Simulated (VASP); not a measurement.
# Na2Te2H (P-1) in VASP: single point with PBE

Aim: the single point of Na2Te2H with PBE.

Program: VASP 6.6.1. These are calculated values, not measurements. Logs are shortened: lines on timing, memory, paths and dates and some standing lists are left out, and cuts for length are marked.

## 1. The cell of the first run

The typed cell holds 10 atoms: a = 6.302 Å, b = 6.399 Å, c = 6.547 Å, α = 95.25°, β = 114.62°, γ = 92.15°.

## 2. Single point, PBE (23.82 Å³/atom)

File INCAR:

```
SYSTEM = Na2Te2H
  PREC = Accurate
  ENCUT = 500
  EDIFF = 1E-6
  ISMEAR = 0
  SIGMA = 0.02
  LREAL = .FALSE.
  LASPH = .TRUE.
  NELM = 120
  ALGO = Normal
  ISIF = 2
  LWAVE = .FALSE.
  LCHARG = .FALSE.
  GGA = PE
  NBANDS = 38
  GGA_COMPAT = .FALSE.
```

File KPOINTS:

```
regular mesh
0
G
  6 4 6
  0 0 0
```

File POSCAR:

```
Na2Te2H
1.0
    6.3024151623      0.0046594960      0.0075885482
   -0.2443994339      6.3948186181      0.0111698439
   -2.7340711947     -0.7147513266      5.9059759855
Na Te H
4 4 2
Direct
    0.6195400633      0.3808545995      0.7600365206
    0.8777145478      0.0966472259      0.2460558945
    0.3804599367      0.6191454005      0.2399634794
    0.1222854522      0.9033527741      0.7539441055
    0.3766438957      0.1190293565      0.2557104458
    0.0893317897      0.4041544703      0.7022794723
    0.6233561043      0.8809706435      0.7442895542
    0.9106682103      0.5958455297      0.2977205277
    0.3770585620      0.2297915615      0.0273523107
    0.6229414380      0.7702084385      0.9726476893
```

Potentials or basis: VASP PAW PBE potentials, release 64 (Na_pv, Te, H).

Run with:

```console
$ cat potpaw_PBE.64/Na_pv/POTCAR potpaw_PBE.64/Te/POTCAR potpaw_PBE.64/H/POTCAR > POTCAR
$ mpirun -np 1 vasp_std > vasp.out
```

OUTCAR:

```text
SYSTEM = Na2Te2H
   PREC = Accurate
   ENCUT = 500
   EDIFF = 1E-6
   ISMEAR = 0
   LREAL = .FALSE.
   LASPH = .TRUE.
   NELM = 120
   ISIF = 2
   GGA = PE

 ion  position               nearest neighbor table
   1  0.620  0.381  0.760-   6 3.14   7 3.19   7 3.21   6 3.21
   2  0.878  0.097  0.246-   5 3.12   7 3.14   6 3.16   8 3.17   5 3.19
   3  0.380  0.619  0.240-   8 3.14   5 3.19   5 3.21   8 3.21
   4  0.122  0.903  0.754-   7 3.12   5 3.14   8 3.16   6 3.17   7 3.19
   5  0.377  0.119  0.256-   9 1.71   2 3.12   4 3.14   3 3.19   2 3.19   3 3.21   7 3.45
   6  0.089  0.404  0.702-   8 2.83   1 3.14   2 3.16   4 3.17   1 3.21
   7  0.623  0.881  0.744-  10 1.71   4 3.12   2 3.14   1 3.19   4 3.19   1 3.21   5 3.45
   8  0.911  0.596  0.298-   6 2.83   3 3.14   4 3.16   2 3.17   3 3.21
   9  0.377  0.230  0.027-   5 1.71
  10  0.623  0.770  0.973-   7 1.71

  LATTYP: Found a triclinic cell.
 ALAT       =    17.5662782155
 B/A-ratio  =     0.4967602440
 C/A-ratio  =     0.7924836702
 COS(alpha) =     0.0023325190
 COS(beta)  =     0.4761185696
 COS(gamma) =     0.8733746357

  Lattice vectors:

 A1 = ( -12.0149569856,   4.9606564689,  11.8155332667)
 A2 = (  -2.9784706286,   5.6800672915,   5.9171458294)
 A3 = ( -12.3604308907,  -6.4041376101,  -0.0263469403)

Analysis of symmetry for initial positions (statically):
=====================================================================
 Subroutine PRICEL returns:
 Original cell was already a primitive cell.

 Routine SETGRP: Setting up the symmetry group for a
 triclinic supercell.

 Subroutine GETGRP returns: Found  2 space group operations
 (whereof  2 operations were pure point group operations)
 out of a pool of  2 trial point group operations.

The static configuration has the point symmetry S_2 .

Analysis of symmetry for dynamics (positions and initial velocities):
=====================================================================
 Subroutine PRICEL returns:
 Original cell was already a primitive cell.

 Routine SETGRP: Setting up the symmetry group for a
 triclinic supercell.

 Subroutine GETGRP returns: Found  2 space group operations
 (whereof  2 operations were pure point group operations)
 out of a pool of  2 trial point group operations.

The dynamic configuration has the point symmetry S_2 .

 Subroutine INISYM returns: Found  2 space group operations
 (whereof  2 operations are pure point group operations),
 and found     1 'primitive' translations

----------------------------------------------------------------------------------------

                                     Primitive cell

  volume of cell :     238.2183

  direct lattice vectors                    reciprocal lattice vectors
     6.302415162  0.004659496  0.007588548     0.158575692  0.005931023  0.074127704
    -0.244399434  6.394818618  0.011169844    -0.000138288  0.156338380  0.018856320
    -2.734071195 -0.714751327  5.905975985    -0.000203491 -0.000303300  0.169189116

  length of vectors
     6.302421453  6.399496934  6.547256456     0.175146634  0.157471486  0.169189510

  position of ions in fractional coordinates (direct lattice)
     0.619540063  0.380854599  0.760036521
     0.877714548  0.096647226  0.246055895
     0.380459937  0.619145401  0.239963479
     0.122285452  0.903352774  0.753944105
     0.376643896  0.119029357  0.255710446
     0.089331790  0.404154470  0.702279472
     0.623356104  0.880970643  0.744289554
     0.910668210  0.595845530  0.297720528
     0.377058562  0.229791562  0.027352311
     0.622941438  0.770208438  0.972647689

  ion indices of the primitive-cell ions
   primitive index   ion index
                 1           1
                 2           2
                 3           3
                 4           4
                 5           5
                 6           6
                 7           7
                 8           8
                 9           9
                10          10

----------------------------------------------------------------------------------------

 KPOINTS: regular mesh

Automatic generation of k-mesh.
 Grid dimensions read from file:
 generate k-points for:    6    4    6

 Generating k-lattice:

  Cartesian coordinates                     Fractional coordinates (reciprocal lattice)
     0.026429282  0.000988504  0.012354617     0.166666667  0.000000000  0.000000000
    -0.000034572  0.039084595  0.004714080    -0.000000000  0.250000000  0.000000000
    -0.000033915 -0.000050550  0.028198186     0.000000000  0.000000000  0.166666667

  Length of vectors
     0.029191106  0.039367871  0.028198252

  Shift w.r.t. Gamma in fractional coordinates (k-lattice)
     0.000000000  0.000000000  0.000000000

 Subroutine IBZKPT returns following result:
 ===========================================

 Found     76 irreducible k-points:

 Following reciprocal coordinates:
            Coordinates               Weight
  0.000000  0.000000  0.000000      1.000000
  0.166667  0.000000  0.000000      2.000000
  0.333333 -0.000000 -0.000000      2.000000
  0.500000  0.000000 -0.000000      1.000000
 -0.000000  0.250000 -0.000000      2.000000
  0.166667  0.250000 -0.000000      2.000000
[... 16 lines left out ...]
  0.333333  0.250000  0.166667      2.000000
  0.500000  0.250000  0.166667      2.000000
 [... further k-points ...]
   k-points           NKPTS =     76   k-points in BZ     NKDIM =     76   number of bands    NBANDS=     38
   number of dos      NEDOS =    301   number of ions     NIONS =     10
   total plane-waves  NPLWV = 110592
   dimension x,y,z NGX =    48 NGY =   48 NGZ =   48
   dimension x,y,z NGXF=    96 NGYF=   96 NGZF=   96
   ions per type =               4   4   2
   NGX,Y,Z   is equivalent  to a cutoff of  12.66, 12.47, 12.19 a.u.
   NGXF,Y,Z  is equivalent  to a cutoff of  25.32, 24.94, 24.38 a.u.
 SYSTEM =  Na2Te2H
   PREC   = accura    normal or accurate (medium, high low for compatibility)
   ISTART =      0    job   : 0-new  1-cont  2-samecut
   ICHARG =      2    charge: 1-file 2-atom 10-const
   ISPIN  =      1    spin polarized calculation?
   LNONCOLLINEAR =      F non collinear calculations
   LSORBIT =      F    spin-orbit coupling
   LASPH  =      T    aspherical Exc in radial PAW
   ENCUT  =  500.0 eV  36.75 Ry    6.06 a.u.  11.49 11.67 11.94*2*pi/ulx,y,z
   NELM   =    120;   NELMIN=  2; NELMDL= -5     # of ELM steps
   EDIFF  = 0.1E-05   stopping-criterion for ELM
   LREAL  =      F    real-space projection
   EDIFFG = 0.1E-04   stopping-criterion for IOM
   NSW    =      0    number of steps for IOM
   IBRION =     -1    ionic relax: 0-MD 1-quasi-New 2-CG
   NFREE  =      0    steps in history (QN), initial steepest desc. (CG)
   ISIF   =      2    stress and relaxation
   ISYM   =      2    0-nonsym 1-usesym 2-fastsym
   POTIM  = 0.5000    time-step for ionic-motion
   TEBEG  =    0.0;   TEEND  =   0.0 temperature during run
   PSTRESS=    0.0 pullay stress
   NELECT =      54.0000    total number of electrons
   NUPDOWN=      -1.0000    fix difference up-down
   EMIN   =  10.00;   EMAX   =-10.00  energy-range for DOS
   EFERMI =   0.00;   METHOD = LEGACY
   ISMEAR =     0;   SIGMA  =   0.02  broadening in eV -4-tet -1-fermi 0-gaus
   EFERMI_NEDOS =   21; number of points for ismear=-14 and -15
   IALGO  =     38    algorithm
   IMIX   =      4    mixing-type and parameters
     AMIX     =   0.40;   BMIX     =  1.00
     AMIX_MAG =   1.60;   BMIX_MAG =  1.00
  volume/ion in A,a.u.               =      23.82       160.76
  Fermi-wavevector in a.u.,A,eV,Ry     =   0.998193  1.886311 13.556691  0.996389
  Thomas-Fermi vector in A             =   2.130400
   LORBIT       =      0    0 simple, 1 ext, 2 COOP (PROOUT), +10 PAW based schemes
   GGA     = PE    functional components
   LHFCALC =     F    Hartree Fock is set to
   AEXX    =    0.0000 exact exchange contribution
   IVDW    =     0    specifies the selected vdW correction
   LEPSILON=     F    determine dielectric tensor
   LRPA    =     F    only Hartree local field effects (RPA)
 non-spin polarized calculation
 Gauss-broadening in eV      SIGMA  =   0.02
  energy-cutoff  :      500.00
  volume of cell :      238.22
 maximum number of plane-waves:      6076
 NGX is ok and might be reduce to    48
   NGX = 23   NGY = 23   NGZ = 23

 number of electron      54.0000002 magnetization

 Free energy of the ion-electron system (eV)
  ---------------------------------------------------
  ext. energy  EPLUGINS =         0.00000000
  ---------------------------------------------------
  free energy    TOTEN  =       -29.15962796 eV

  energy without entropy =      -29.15962796  energy(sigma->0) =      -29.15962796

 E-fermi :   3.0963     XC(G=0):  -8.4533

 val. band max:        3.0131164290   @ k =   0.1667   0.5000   0.5000
 cond. band min:       4.1168423943   @ k =   0.0000   0.5000   0.5000
 fundamental gap:      1.1037259653
 Fermi energy:         3.0963370943

 k-point     1 :       0.0000    0.0000    0.0000
  band No.  band energies     occupation
      1     -20.4598      2.00000
      2     -20.4379      2.00000
      3     -20.4374      2.00000
      4     -20.4295      2.00000
      5     -20.4272      2.00000
      6     -20.4234      2.00000
[... 30 lines left out ...]
     37       9.7406      0.00000
     38      10.0677      0.00000

 k-point     2 :       0.1667    0.0000    0.0000
  band No.  band energies     occupation
      1     -20.4595      2.00000
      2     -20.4407      2.00000
      3     -20.4347      2.00000
      4     -20.4296      2.00000
      5     -20.4270      2.00000
      6     -20.4236      2.00000
[... 30 lines left out ...]
     37       9.9258      0.00000
     38      10.1891      0.00000

 k-point     3 :       0.3333   -0.0000   -0.0000
  band No.  band energies     occupation
      1     -20.4587      2.00000
      2     -20.4430      2.00000
      3     -20.4326      2.00000
      4     -20.4294      2.00000
      5     -20.4270      2.00000
      6     -20.4240      2.00000
[... 30 lines left out ...]
     37       9.2201      0.00000
     38       9.6376      0.00000

 k-point     4 :       0.5000    0.0000   -0.0000
  band No.  band energies     occupation
      1     -20.4583      2.00000
      2     -20.4440      2.00000
      3     -20.4320      2.00000
      4     -20.4287      2.00000
      5     -20.4273      2.00000
      6     -20.4243      2.00000
[... 30 lines left out ...]
     37       9.1025      0.00000
     38       9.7099      0.00000
[... 703 lines left out ...]
      4     -20.4299      2.00000
      5     -20.4269      2.00000
      6     -20.4241      2.00000
[... 30 lines left out ...]
     37       9.4904      0.00000
     38       9.7450      0.00000

 k-point    23 :       0.3333    0.2500    0.1667
  band No.  band energies     occupation
      1     -20.4584      2.00000
      2     -20.4439      2.00000
      3     -20.4323      2.00000
      4     -20.4292      2.00000
      5     -20.4273      2.00000
      6     -20.4241      2.00000
[... 30 lines left out ...]
     37       9.5178      0.00000
     38       9.8859      0.00000

 k-point    24 :       0.5000    0.2500    0.1667
  band No.  band energies     occupation
      1     -20.4586      2.00000
      2     -20.4438      2.00000
      3     -20.4320      2.00000
      4     -20.4292      2.00000
      5     -20.4273      2.00000
      6     -20.4241      2.00000
[... 30 lines left out ...]
     37       9.1431      0.00000
     38       9.5639      0.00000

 [... further k-points ...]

------------------------ aborting loop because EDIFF is reached ----------------------------------------

  FORCE on cell =-STRESS in cart. coord.  units (eV):
  Direction    XX          YY          ZZ          XY          YZ          ZX
  --------------------------------------------------------------------------------------
  -------------------------------------------------------------------------------------
  Total        4.1179158      4.1120085      4.0941930      0.0328993     -0.0217143     -0.0415587
  in kB       27.6957389     27.6560082     27.5361869      0.2212697     -0.1460433     -0.2795102
  external PRESSURE =      27.6293114 kB  Pullay stress =       0.0000000 kB

 VOLUME and BASIS-vectors are now :
 -----------------------------------------------------------------------------
  energy-cutoff  :      500.00
  volume of cell :      238.22
      direct lattice vectors                 reciprocal lattice vectors
     6.302415162  0.004659496  0.007588548     0.158575692  0.005931023  0.074127704
    -0.244399434  6.394818618  0.011169844    -0.000138288  0.156338380  0.018856320
    -2.734071195 -0.714751327  5.905975985    -0.000203491 -0.000303300  0.169189116

 POSITION                                       TOTAL-FORCE (eV/Angst)
 -----------------------------------------------------------------------------------
      1.73352      1.89515      4.49771        -0.003533     -0.000568      0.004376
      4.83537      0.44626      1.46094        -0.002252     -0.001714     -0.003154
      1.59042      3.78958      1.42702         0.003533      0.000568     -0.004376
     -1.51142      5.23846      4.46379         0.002252      0.001714      0.003154
      1.64554      0.58016      1.51441        -0.012782     -0.021969      0.040943
     -1.45585      2.08296      4.15284         0.005183     -0.009557      0.006447
      1.67840      5.10457      4.41033         0.012782      0.021969     -0.040943
      4.77980      3.60177      1.77190        -0.005183      0.009557     -0.006447
      2.24544      1.45168      0.16697         0.019389      0.026839     -0.036630
      1.07851      4.23304      5.75776        -0.019389     -0.026839      0.036630
 -----------------------------------------------------------------------------------
    total drift:                                0.000000     -0.000000     -0.000000

  FREE ENERGIE OF THE ION-ELECTRON SYSTEM (eV)
  ---------------------------------------------------
  free  energy   TOTEN  =       -29.1596279603 eV

  energy  without entropy=      -29.1596279603  energy(sigma->0) =      -29.15962796
```

It took 15 min on 1 thread of Intel Xeon 8259CL, shared host; peak memory 0.66 GiB.

What came out:

- Free energy: -29.1596 eV
- Pressure: 2.8 GPa
- Largest force: 0.049 eV/Å
- Band gap on the k mesh: 1.10 eV (least direct gap 1.12 eV)

Forces on the atoms (eV/Å):
```
Na  -0.004 -0.001  0.004
Na  -0.002 -0.002 -0.003
Na   0.004  0.001 -0.004
Na   0.002  0.002  0.003
Te  -0.013 -0.022  0.041
Te   0.005 -0.010  0.006
Te   0.013  0.022 -0.041
Te  -0.005  0.010 -0.006
H    0.019  0.027 -0.037
H   -0.019 -0.027  0.037
```

Caveat: spin-orbit coupling is left out, which moves the levels of the heavy elements.
